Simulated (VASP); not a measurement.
Here is a VASP 6.6.1 calculation.

The input INCAR:

```
ALGO = Normal
EDIFF = 1E-6
ENCUT = 600
GGA = PE
GGA_COMPAT = False
ISIF = 2
ISMEAR = 0
LASPH = True
LCHARG = False
LREAL = False
LWAVE = False
NBANDS = 26
NELM = 120
PREC = Accurate
SIGMA = 0.15
```

The input KPOINTS:

```
k-points
0
Gamma
  5 5 3
```

POSCAR

```
Ga2PN
1.0
    3.4514448420      0.0000000000      0.0000000000
   -1.7257224210      2.9890389129      0.0000000000
    0.0000000000      0.0000000000      6.0659086896
Ga P N
2 1 1
Direct
    0.6666666667      0.3333333333      0.8345881365
    0.0000000000      0.0000000000      0.2514435653
    0.6666666667      0.3333333333      0.4327675643
    0.3333333333      0.6666666667     -0.0757992561
```

Potentials or basis: VASP PAW PBE potentials, release 64 (Ga_d, P, N).

Command:

```console
$ cat potpaw_PBE.64/Ga_d/POTCAR potpaw_PBE.64/P/POTCAR potpaw_PBE.64/N/POTCAR > POTCAR
$ mpirun -np 1 vasp_std > vasp.out
```

(1) Estimate the largest force.

(2) What does it give for the pressure?

(3) Predict the band gap on the k mesh.

Results:

(1) 0.033 eV/Å.

(2) 0.2 GPa.

(3) zero (bands 18 and 19 overlap by 0.88 eV).

Caveat: the k points lie up to 0.42 Å⁻¹ apart, too coarse for converged energies and pressures of a metal.

Timing: the PBE single point behind this (4 atoms in its input) needed 24 s on one MPI rank of Intel Xeon 8481C. The host was shared, so the time is rough.
